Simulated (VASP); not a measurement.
# Tl (Fm-3m) in VASP: further runs

Runs on Tl. Level: PBEsol. Tasks: relaxation of cell and atoms, single point.

Program: VASP 6.6.1. These are calculated values, not measurements. Logs are shortened: lines on timing, memory, paths and dates and some standing lists are left out, and cuts for length are marked.

## (1) The cell of the first run

Symmetry: Fm-3m, No. 225, cubic system. The conventional cell has a = 4.535 Å, b = 4.535 Å, c = 4.535 Å, α = 90.00°, β = 90.00°, γ = 90.00°. Within 4.2 Å of Tl (site symmetry m-3m) lie 12 Tl at 3.21 Å.

## (2) Relaxation of cell and atoms, PBEsol

INCAR

```
SYSTEM = Tl
ALGO = Normal
EDIFF = 1E-7
EDIFFG = -0.05
ENCUT = 600
GGA = PS
IBRION = 2
ISIF = 3
ISMEAR = 0
LASPH = .TRUE.
LCHARG = .FALSE.
LREAL = .FALSE.
LWAVE = .FALSE.
NELM = 100
NSW = 80
PREC = Accurate
SIGMA = 0.1
```

KPOINTS

```
k-points
0
G
  8 8 8
  0 0 0
```

POSCAR

```
Tl
1.0
    0.0000000000      2.2676439788      2.2676439788
    2.2676439788      0.0000000000      2.2676439788
    2.2676439788      2.2676439788      0.0000000000
Tl
1
Direct
    0.0000000000      0.0000000000      0.0000000000
```

Potentials or basis: VASP PAW PBE potentials, release 64 (Tl_d).

The run is started by

```
$ cat potpaw_PBE.64/Tl_d/POTCAR > POTCAR
$ mpirun -np 1 vasp_std > vasp.out
```

OUTCAR:

```text
SYSTEM = Tl
   EDIFF = 1E-7
   EDIFFG = -0.05
   ENCUT = 600
   GGA = PS
   IBRION = 2
   ISIF = 3
   ISMEAR = 0
   LASPH = .TRUE.
   LREAL = .FALSE.
   NELM = 100
   NSW = 80
   PREC = Accurate

 ion  position               nearest neighbor table
   1  0.000  0.000  0.000-

  LATTYP: Found a face centered cubic cell.
 ALAT       =     4.5352879576

  Lattice vectors:

 A1 = (   0.0000000000,   2.2676439788,   2.2676439788)
 A2 = (   2.2676439788,   0.0000000000,   2.2676439788)
 A3 = (   2.2676439788,   2.2676439788,   0.0000000000)

Analysis of symmetry for initial positions (statically):
=====================================================================
 Subroutine PRICEL returns:
 Original cell was already a primitive cell.

 Routine SETGRP: Setting up the symmetry group for a
 face centered cubic supercell.

 Subroutine GETGRP returns: Found 48 space group operations
 (whereof 48 operations were pure point group operations)
 out of a pool of 48 trial point group operations.

The static configuration has the point symmetry O_h .

Analysis of symmetry for dynamics (positions and initial velocities):
=====================================================================
 Subroutine PRICEL returns:
 Original cell was already a primitive cell.

 Routine SETGRP: Setting up the symmetry group for a
 face centered cubic supercell.

 Subroutine GETGRP returns: Found 48 space group operations
 (whereof 48 operations were pure point group operations)
 out of a pool of 48 trial point group operations.

The dynamic configuration has the point symmetry O_h .

 Subroutine INISYM returns: Found 48 space group operations
 (whereof 48 operations are pure point group operations),
 and found     1 'primitive' translations

----------------------------------------------------------------------------------------

                                     Primitive cell

  volume of cell :      23.3214

  direct lattice vectors                    reciprocal lattice vectors
     0.000000000  2.267643979  2.267643979    -0.220493166  0.220493166  0.220493166
     2.267643979  0.000000000  2.267643979     0.220493166 -0.220493166  0.220493166
     2.267643979  2.267643979  0.000000000     0.220493166  0.220493166 -0.220493166

  length of vectors
     3.206932869  3.206932869  3.206932869     0.381905366  0.381905366  0.381905366

  position of ions in fractional coordinates (direct lattice)
     0.000000000  0.000000000  0.000000000

  ion indices of the primitive-cell ions
   primitive index   ion index
[... 94 lines left out ...]
  volume/ion in A,a.u.               =      23.32       157.38
  Fermi-wavevector in a.u.,A,eV,Ry     =   1.347321  2.546068 24.698300  1.815274
  Thomas-Fermi vector in A             =   2.475081
   LORBIT       =      0    0 simple, 1 ext, 2 COOP (PROOUT), +10 PAW based schemes
   GGA     = PS    functional components
   LHFCALC =     F    Hartree Fock is set to
   AEXX    =    0.0000 exact exchange contribution
   IVDW    =     0    specifies the selected vdW correction
   LEPSILON=     F    determine dielectric tensor
   LRPA    =     F    only Hartree local field effects (RPA)
 conjugate gradient relaxation of ions
 non-spin polarized calculation
 Gauss-broadening in eV      SIGMA  =   0.10
  energy-cutoff  :      600.00
  volume of cell :       23.32
 maximum number of plane-waves:       791
 NGX is ok and might be reduce to    28
   NGX = 13   NGY = 13   NGZ = 13

--------------------------------------- Ionic step        1  -------------------------------------------

 number of electron      13.0000000 magnetization

 Free energy of the ion-electron system (eV)
  ---------------------------------------------------
  ext. energy  EPLUGINS =         0.00000000
  ---------------------------------------------------
  free energy    TOTEN  =        -2.44516110 eV

  energy without entropy =       -2.43729779  energy(sigma->0) =       -2.44122944

------------------------ aborting loop because EDIFF is reached ----------------------------------------

  FORCE on cell =-STRESS in cart. coord.  units (eV):
  Direction    XX          YY          ZZ          XY          YZ          ZX
  --------------------------------------------------------------------------------------
  -------------------------------------------------------------------------------------
  Total        1.8661808      1.8661808      1.8661808      0.0000000     -0.0000000     -0.0000000
  in kB      128.2063957    128.2063957    128.2063957      0.0000000     -0.0000000     -0.0000000
  external PRESSURE =     128.2063957 kB  Pullay stress =       0.0000000 kB
[... 57 lines left out ...]
--------------------------------------- Ionic step        3  -------------------------------------------

 number of electron      13.0000000 magnetization

 Free energy of the ion-electron system (eV)
  ---------------------------------------------------
  ext. energy  EPLUGINS =         0.00000000
  ---------------------------------------------------
  free energy    TOTEN  =        -2.61118749 eV

  energy without entropy =       -2.60391410  energy(sigma->0) =       -2.60755079

 E-fermi :   6.5678     XC(G=0): -10.4115

 val. band max:        5.9080127391   @ k =  -0.3750   0.3750   0.1250
 cond. band min:       6.5820084943   @ k =  -0.2500   0.3750   0.1250
 fundamental gap:      0.6739957553
 Fermi energy:         6.5678281787

 k-point     1 :       0.0000    0.0000    0.0000
  band No.  band energies     occupation
      1      -5.0727      2.00000
      2      -5.0727      2.00000
      3      -5.0727      2.00000
      4      -4.7862      2.00000
      5      -4.7862      2.00000
      6      -3.6491      2.00000
      7      16.8360      0.00000
      8      16.8360      0.00000
      9      16.8360      0.00000
     10      17.4250      0.00000
[... 287 lines left out ...]
 k-point    24 :      -0.3750    0.2500    0.1250
  band No.  band energies     occupation
      1      -5.1416      2.00000
      2      -5.1151      2.00000
      3      -4.8540      2.00000
      4      -4.7619      2.00000
      5      -4.5476      2.00000
      6       1.7570      2.00000
      7       4.6245      2.00000
      8      10.2064      0.00000
      9      11.9412      0.00000
     10      17.1960      0.00000

 [... further k-points ...]

------------------------ aborting loop because EDIFF is reached ----------------------------------------

  FORCE on cell =-STRESS in cart. coord.  units (eV):
  Direction    XX          YY          ZZ          XY          YZ          ZX
  --------------------------------------------------------------------------------------
  -------------------------------------------------------------------------------------
  Total        0.0213104      0.0213104      0.0213104      0.0000000      0.0000000      0.0000000
  in kB        1.2048201      1.2048201      1.2048201      0.0000000      0.0000000      0.0000000
  external PRESSURE =       1.2048201 kB  Pullay stress =       0.0000000 kB
[... 16 lines left out ...]
  FREE ENERGIE OF THE ION-ELECTRON SYSTEM (eV)
  ---------------------------------------------------
  free  energy   TOTEN  =        -2.6111874888 eV

  energy  without entropy=       -2.6039140996  energy(sigma->0) =       -2.60755079

 reached required accuracy - stopping structural energy minimisation
```

OSZICAR:

```text
N       E                     dE             d eps       ncg     rms          rms(c)
DAV:   1     0.542977832953E+02    0.54298E+02   -0.78420E+03   612   0.133E+03
DAV:   2    -0.194823370981E+01   -0.56246E+02   -0.54980E+02   610   0.249E+02
DAV:   3    -0.250321288552E+01   -0.55498E+00   -0.55443E+00   668   0.233E+01
[... 24 lines left out ...]
DAV:   4    -0.261107583082E+01    0.21920E-02   -0.52889E-03   596   0.654E-01    0.176E-01
DAV:   5    -0.261116076152E+01   -0.84931E-04   -0.19435E-04   626   0.121E-01    0.623E-02
DAV:   6    -0.261118751916E+01   -0.26758E-04   -0.17689E-05   600   0.447E-02    0.683E-03
DAV:   7    -0.261118741546E+01    0.10370E-06   -0.65352E-07   594   0.866E-03    0.140E-03
DAV:   8    -0.261118748883E+01   -0.73376E-07   -0.21985E-08   296   0.157E-03
   3 F= -.26111875E+01 E0= -.26075508E+01  d E =-.166026E+00
```

CONTCAR:

```text
Tl
   1.00000000000000
     0.0000000000000000    2.4198231532548977    2.4198231532548977
     2.4198231532548977   -0.0000000000000000    2.4198231532548977
     2.4198231532548977    2.4198231532548977   -0.0000000000000000
  Tl
     1
Direct
     0.0000000000000000    0.0000000000000000    0.0000000000000000

  0.00000000E+00  0.00000000E+00  0.00000000E+00
```

Run time: 31 s. Hardware: 1 thread of AMD EPYC 7R43 (Zen 3), shared host; peak memory 0.13 GiB.

What came out:

```
Free energy                            : -2.6112 eV
Relaxed volume                         : 28.34 Å³/atom
Relaxed cell                           : a = 3.422 Å, b = 3.422 Å, c = 3.422 Å, α = 60.00°, β = 60.00°, γ = 60.00°
Space group after relaxing (to 0.05 Å) : Fm-3m (No. 225)
Energy gained by relaxing              : 166.0 meV/atom
Ionic steps                            : 3
Pressure after relaxing                : 0.1 GPa
```

The path:
| step | energy change (eV) | largest force (eV/Å) | pressure (GPa) | volume (Å³) |
| --- | --- | --- | --- | --- |
| 1 | 0.0000 | 0.0000 | 12.82 | 23.32 |
| 2 | -0.1546 | 0.0000 | -1.94 | 30.20 |
| 3 | -0.1660 | 0.0000 | 0.12 | 28.34 |

Final structure:
```yaml
crystal:
  lattice:
    - [0.00000, 2.41982, 2.41982]
    - [2.41982, 0.00000, 2.41982]
    - [2.41982, 2.41982, 0.00000]
  atoms:
    - { symbol: Tl, position: [0.00000, 0.00000, 0.00000] }
```

Caveat: the volume moved by over 15 % at a fixed basis, so the end points are rough; the PAW data sets were made with another functional, which shifts forces and pressure a little; spin-orbit coupling is left out, which moves the levels of the heavy elements.

## (3) Single point, PBEsol

This run uses another cell than the first one, of 28.33 Å³/atom, 1.215 times its volume.

INCAR

```
SYSTEM = Tl
PREC     = Accurate       ! precision mode
ENCUT    = 520            ! plane-wave cutoff, eV
EDIFF    = 1E-7           ! SCF threshold, eV
ISMEAR   = 0              ! smearing method
SIGMA    = 0.1            ! smearing width, eV
LREAL    = .FALSE.        ! projectors in reciprocal space
LASPH    = .TRUE.         ! aspherical terms in the spheres
NELM     = 80             ! most SCF steps
ALGO     = Fast           ! electronic algorithm
ISIF     = 2              ! what is computed and relaxed
LWAVE    = .FALSE.        ! write WAVECAR
LCHARG   = .FALSE.        ! write CHGCAR
GGA      = PS             ! functional
NBANDS   = 12             ! bands
```

KPOINTS

```
Automatic mesh
0
G
  16 16 16
  0 0 0
```

POSCAR

```
Tl
1.0
    0.0000000000      2.4194947820      2.4194947820
    2.4194947820      0.0000000000      2.4194947820
    2.4194947820      2.4194947820      0.0000000000
Tl
1
Direct
    0.0000000000      0.0000000000      0.0000000000
```

Potentials or basis: VASP PAW PBE potentials, release 64 (Tl_d).

The run is started by

```
$ cat potpaw_PBE.64/Tl_d/POTCAR > POTCAR
$ mpirun -np 1 vasp_std > vasp.out
```

OUTCAR:

```text
SYSTEM = Tl
   PREC = Accurate
   ENCUT = 520
   EDIFF = 1E-7
   ISMEAR = 0
   LREAL = .FALSE.
   LASPH = .TRUE.
   NELM = 80
   ISIF = 2
   GGA = PS

 ion  position               nearest neighbor table
   1  0.000  0.000  0.000-

  LATTYP: Found a face centered cubic cell.
 ALAT       =     4.8389895640

  Lattice vectors:

 A1 = (   0.0000000000,   2.4194947820,   2.4194947820)
 A2 = (   2.4194947820,   0.0000000000,   2.4194947820)
 A3 = (   2.4194947820,   2.4194947820,   0.0000000000)

Analysis of symmetry for initial positions (statically):
=====================================================================
 Subroutine PRICEL returns:
 Original cell was already a primitive cell.

 Routine SETGRP: Setting up the symmetry group for a
 face centered cubic supercell.

 Subroutine GETGRP returns: Found 48 space group operations
[... 9 lines left out ...]

 Routine SETGRP: Setting up the symmetry group for a
 face centered cubic supercell.

 Subroutine GETGRP returns: Found 48 space group operations
[... 11 lines left out ...]
                                     Primitive cell

  volume of cell :      28.3272

  direct lattice vectors                    reciprocal lattice vectors
     0.000000000  2.419494782  2.419494782    -0.206654713  0.206654713  0.206654713
     2.419494782  0.000000000  2.419494782     0.206654713 -0.206654713  0.206654713
     2.419494782  2.419494782  0.000000000     0.206654713  0.206654713 -0.206654713

  length of vectors
     3.421682335  3.421682335  3.421682335     0.357936463  0.357936463  0.357936463

  position of ions in fractional coordinates (direct lattice)
     0.000000000  0.000000000  0.000000000

  ion indices of the primitive-cell ions
   primitive index   ion index
                 1           1

----------------------------------------------------------------------------------------

 KPOINTS: Automatic mesh

Automatic generation of k-mesh.
 Grid dimensions read from file:
[... 85 lines left out ...]
     AMIX_MAG =   1.60;   BMIX_MAG =  1.00
  volume/ion in A,a.u.               =      28.33       191.16
  Fermi-wavevector in a.u.,A,eV,Ry     =   1.262761  2.386273 21.695389  1.594566
  Thomas-Fermi vector in A             =   2.396153
   LORBIT       =      0    0 simple, 1 ext, 2 COOP (PROOUT), +10 PAW based schemes
   GGA     = PS    functional components
   LHFCALC =     F    Hartree Fock is set to
   AEXX    =    0.0000 exact exchange contribution
   IVDW    =     0    specifies the selected vdW correction
   LEPSILON=     F    determine dielectric tensor
   LRPA    =     F    only Hartree local field effects (RPA)
 non-spin polarized calculation
 RMM-DIIS sequential band-by-band and
 Gauss-broadening in eV      SIGMA  =   0.10
  energy-cutoff  :      520.00
  volume of cell :       28.33
 maximum number of plane-waves:       778
 NGX is ok and might be reduce to    28
   NGX = 13   NGY = 13   NGZ = 13

 number of electron      13.0000000 magnetization

 Free energy of the ion-electron system (eV)
  ---------------------------------------------------
  ext. energy  EPLUGINS =         0.00000000
  ---------------------------------------------------
  free energy    TOTEN  =        -2.61792610 eV

  energy without entropy =       -2.61510759  energy(sigma->0) =       -2.61651685

 E-fermi :   6.4650     XC(G=0): -10.4153

 val. band max:        6.4634729532   @ k =  -0.3125   0.1875   0.0000
 cond. band min:       6.5071988761   @ k =  -0.4375   0.3750   0.1250
 fundamental gap:      0.0437259229
 Fermi energy:         6.4650103032

 k-point     1 :       0.0000    0.0000    0.0000
  band No.  band energies     occupation
      1      -5.0741      2.00000
      2      -5.0741      2.00000
      3      -5.0741      2.00000
      4      -4.7875      2.00000
      5      -4.7875      2.00000
      6      -3.6496      2.00000
      7      16.8420      0.00000
      8      16.8420      0.00000
      9      16.8420      0.00000
     10      17.4280      0.00000
     11      20.8984      0.00000
     12      21.6617      0.00000
[... 331 lines left out ...]
 k-point    24 :      -0.0625    0.0625    0.0000
  band No.  band energies     occupation
      1      -5.0859      2.00000
      2      -5.0492      2.00000
      3      -5.0408      2.00000
      4      -4.8041      2.00000
      5      -4.7796      2.00000
      6      -3.4220      2.00000
      7      14.9234      0.00000
      8      15.6033      0.00000
      9      17.0325      0.00000
     10      17.5710      0.00000
     11      20.9469      0.00000
     12      21.7108      0.00000

 [... further k-points ...]
[... 5 lines left out ...]
  --------------------------------------------------------------------------------------
  -------------------------------------------------------------------------------------
  Total       -0.0197542     -0.0197542     -0.0197542      0.0000000      0.0000000      0.0000000
  in kB       -1.1172888     -1.1172888     -1.1172888      0.0000000      0.0000000      0.0000000
  external PRESSURE =      -1.1172888 kB  Pullay stress =       0.0000000 kB

 VOLUME and BASIS-vectors are now :
 -----------------------------------------------------------------------------
  energy-cutoff  :      520.00
  volume of cell :       28.33
      direct lattice vectors                 reciprocal lattice vectors
     0.000000000  2.419494782  2.419494782    -0.206654713  0.206654713  0.206654713
     2.419494782  0.000000000  2.419494782     0.206654713 -0.206654713  0.206654713
     2.419494782  2.419494782  0.000000000     0.206654713  0.206654713 -0.206654713

 POSITION                                       TOTAL-FORCE (eV/Angst)
 -----------------------------------------------------------------------------------
      0.00000      0.00000      0.00000        -0.000000     -0.000000     -0.000000
 -----------------------------------------------------------------------------------
    total drift:                               -0.000000     -0.000000     -0.000000

  FREE ENERGIE OF THE ION-ELECTRON SYSTEM (eV)
  ---------------------------------------------------
  free  energy   TOTEN  =        -2.6179260997 eV

  energy  without entropy=       -2.6151075948  energy(sigma->0) =       -2.61651685
```

stdout:

```text
POSCAR found type information on POSCAR Tl
 POSCAR found :  1 types and       1 ions
 scaLAPACK will be used
 -----------------------------------------------------------------------------
|                                                                             |
|                                                                             |
|     You enforced a specific xc type in the INCAR file but a different       |
|     I HOPE YOU KNOW WHAT YOU ARE DOING!                                     |
|                                                                             |
 -----------------------------------------------------------------------------

 LDA part: xc-table for (Slater+PW92), standard interpolation
 POSCAR, INCAR and KPOINTS ok, starting setup
 FFT: planning ... GRIDC
 FFT: planning ... GRID_SOFT
 FFT: planning ... GRID
 WAVECAR not read
 entering main loop
```

It took 81 s on 1 thread of AMD EPYC 7R43 (Zen 3), shared host; peak memory 0.15 GiB.

Results:

| Quantity | Value |
| --- | --- |
| Free energy | -2.6179 eV |
| Pressure | -0.1 GPa |

Levels at points of the mesh, in eV from the Fermi level:
```csv
k point,band 2,band 3,band 4,band 5,band 6,band 7,band 8,band 9,band 10,band 11
"(0.00, 0.00, 0.00)",-11.54,-11.54,-11.25,-11.25,-10.11,10.38,10.38,10.38,10.96,14.43
"(0.50, 0.00, 0.00)",-11.53,-11.53,-11.00,-11.00,-5.30,-2.97,8.28,8.28,10.38,12.65
"(0.50, 0.50, 0.00)",-11.81,-11.02,-10.93,-10.93,-3.57,-1.86,4.07,4.07,7.55,8.97
```

Caveat: the PAW data sets were made with another functional, which shifts forces and pressure a little; spin-orbit coupling is left out, which moves the levels of the heavy elements.
